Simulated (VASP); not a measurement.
Input of a VASP 6.6.1 run:

INCAR

```
SYSTEM = BaCu3
PREC = Accurate
ENCUT = 520
EDIFF = 1E-6
ISMEAR = 0
SIGMA = 0.05
LREAL = .False.
LASPH = .True.
NELM = 80
ALGO = Fast
ISIF = 2
LWAVE = .False.
LCHARG = .False.
GGA = PE
NBANDS = 30
```

File KPOINTS:

```
Automatic mesh
0
Gamma
  8 8 8
  0 0 0
```

The input POSCAR:

```
BaCu3
1.0
    4.4499736190      0.0000000000      0.0000000000
    0.0000000000      4.4499736190      0.0000000000
    0.0000000000      0.0000000000      4.4499736190
Ba Cu
1 3
Direct
    0.0000000000      0.0000000000      0.0000000000
    0.0000000000      0.5000000000      0.5000000000
    0.5112360217      0.5000000000      0.0000000000
    0.5000000000      0.0000000000      0.5000000000
```

Potentials or basis: VASP PAW PBE potentials, release 64 (Ba_sv, Cu).

The run is started by

```sh
$ cat potpaw_PBE.64/Ba_sv/POTCAR potpaw_PBE.64/Cu/POTCAR > POTCAR
$ mpirun -np 1 vasp_std > vasp.out
```

(1) Estimate the band gap on the k mesh.

(2) Estimate the pressure.

(3) Predict the largest force.

Results:

(1) zero (an odd number of electrons rules out a gap without spin polarisation).

(2) 0.7 GPa.

(3) 0.138 eV/Å.

Caveat: the cell differs from its parent crystal (atom 3 (Cu) moved 0.05 Å along x); spin-orbit coupling is left out, which moves the levels of the heavy elements.

Run time: the PBE single point behind this (4 atoms in its input) took 4.4 min on one MPI rank of Intel Xeon 6975P-C (Granite Rapids). The host was shared with other jobs, which can slow a run.
